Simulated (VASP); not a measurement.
# C: single point with PBE+D3(BJ)

Crystal: C.

```xyz
4
Lattice="2.4648 0.0000 0.0000 -1.2324 2.1345 0.0000 0.0000 0.0000 6.7411" Properties=species:S:1:pos:R:3 pbc="T T T"
C     0.0000    0.0000    5.0558
C     0.0000    0.0000    1.6853
C     0.0000    1.4230    5.0558
C     1.2324    0.7115    1.6853
```

```json
{"Program": "VASP 6.6.1", "Task": "single point", "Functional": "PBE", "Dispersion": "D3(BJ)", "Potentials or basis": "VASP PAW PBE potentials, release 64 (C)", "Cutoff": "600 eV", "k mesh": "21 × 21 × 6", "Occupations": "gaussian, width 0.1 eV", "Spin": "no spin polarisation", "Dipole correction": "no", "Further INCAR settings": "ALGO = Normal; EDIFF = 1e-06; NBANDS = 16"}
```

```
Pressure                   : 0.1 GPa
Band gap on the k mesh     : zero (bands 8 and 9 overlap by 0.02 eV)
Dispersion energy per atom : -0.155 eV
```

Stress tensor (GPa, compression positive):
```
 0.29  0.00  0.00
 0.00  0.29  0.00
 0.00  0.00 -0.35
```

Levels at points of the mesh, in eV from the Fermi level:
| k point | band 6 | band 7 | band 8 | band 9 | band 10 | band 11 |
| --- | --- | --- | --- | --- | --- | --- |
| (0.00, 0.00, 0.00) | -3.01 | -3.00 | -3.00 | 4.25 | 8.33 | 8.33 |
| (0.00, 0.00, 0.50) | -3.01 | -3.01 | -3.01 | 6.85 | 6.85 | 8.35 |

It took 2.7 min on 1 thread of Intel Xeon 8259CL (shared host), peak memory 0.23 GiB.
